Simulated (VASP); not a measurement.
B3Pb: single point with r2SCAN

Crystal: B3Pb.

```
CELL_PARAMETERS angstrom
3.77846 0.00000 0.00000
0.00000 3.77846 0.00000
0.00000 0.00000 3.77846
ATOMIC_POSITIONS crystal
B 0.00000 0.50000 0.50000
B 0.50000 0.00000 0.50000
B 0.50000 0.50000 0.00000
Pb 0.00000 0.00000 0.00000
```

```
Program             : VASP 6.6.1
Task                : single point
Functional          : r2SCAN
Potentials or basis : VASP PAW PBE potentials, release 64 (B, Pb_d)
Cutoff              : 520 eV
k mesh              : 6 × 6 × 6
Occupations         : gaussian, width 0.1 eV
Spin                : no spin polarisation
```

The pressure is 0.3 GPa and the band gap on the k mesh is zero (an odd number of electrons rules out a gap without spin polarisation).

Levels at points of the mesh, in eV from the Fermi level:
| k point | band 9 | band 10 | band 11 | band 12 | band 13 | band 14 |
| --- | --- | --- | --- | --- | --- | --- |
| (0.00, 0.00, 0.00) | -4.09 | -2.77 | -2.77 | -2.51 | 2.41 | 2.41 |
| (0.50, 0.00, 0.00) | -1.54 | -1.37 | -1.37 | -1.07 | -1.07 | 0.92 |
| (0.50, 0.50, 0.00) | -7.34 | 1.04 | 1.04 | 1.07 | 1.07 | 1.09 |
| (0.50, 0.50, 0.50) | -5.88 | -5.50 | -5.50 | -5.50 | -4.84 | 5.90 |

It took 58 s on 1 thread of Oxide Virtual Turin-like Processor, with other jobs on the host, peak memory 0.14 GiB.

Caveat: the PAW data sets were made with another functional, which shifts forces and pressure a little; spin-orbit coupling is left out, which moves the levels of the heavy elements; an odd number of electrons without spin polarisation forces a metal; a magnetic or distorted state may lie lower.
